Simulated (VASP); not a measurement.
Write the native input for VASP 6.6.1 that does the following.

| Quantity | Value |
| --- | --- |
| Task | single point |
| Functional | PBE |
| Potentials or basis | VASP PAW PBE potentials, release 64 (Br) |
| Cutoff | 520 eV |
| k mesh | 15 × 15 × 8 |
| Occupations | fermi-dirac, width 0.05 eV |
| Spin | no spin polarisation |
| Dipole correction | no |
| Further INCAR settings | ALGO = Normal; EDIFF = 1e-06; NBANDS = 14 |

The structure of Br lies in POSCAR:

```
Br
1.0
    3.0197019920      0.0000000000      0.0000000000
   -1.5098509960      2.6151386370      0.0000000000
    0.0000000000      0.0000000000      9.2393236821
Br
2
Direct
    0.3333333333      0.6666666667      0.2500000000
    0.6666666667      0.3333333333      0.7500000000
```

One way to write it, as run:

INCAR

```
SYSTEM = Br
PREC     = Accurate       ! precision mode
ENCUT    = 520            ! plane-wave cutoff, eV
EDIFF    = 1E-6           ! SCF threshold, eV
ISMEAR   = -1             ! smearing method
SIGMA    = 0.05           ! smearing width, eV
LREAL    = .False.        ! projectors in reciprocal space
LASPH    = .True.         ! aspherical terms in the spheres
NELM     = 60             ! most SCF steps
ALGO     = Normal         ! electronic algorithm
ISIF     = 2              ! what is computed and relaxed
LWAVE    = .False.        ! write WAVECAR
LCHARG   = .False.        ! write CHGCAR
GGA      = PE             ! functional
NBANDS   = 14             ! bands
```

KPOINTS

```
Automatic mesh
0
Gamma
  15 15 8
  0 0 0
```

Potentials or basis: VASP PAW PBE potentials, release 64 (Br).

Run with:

```bash
$ cat potpaw_PBE.64/Br/POTCAR > POTCAR
$ mpirun -np 1 vasp_std > vasp.out
```

It gave:

```json
{
  "Pressure": "0.0 GPa",
  "Band gap on the k mesh": "zero (bands 7 and 8 overlap by 2.91 eV)"
}
```

Caveat: this functional lacks dispersion, which binds layers or chains, so the pressure and a relaxed spacing across them are unreliable.

Run time: 84 s on 1 thread of Intel Xeon 8481C (shared host), peak memory 0.26 GiB.
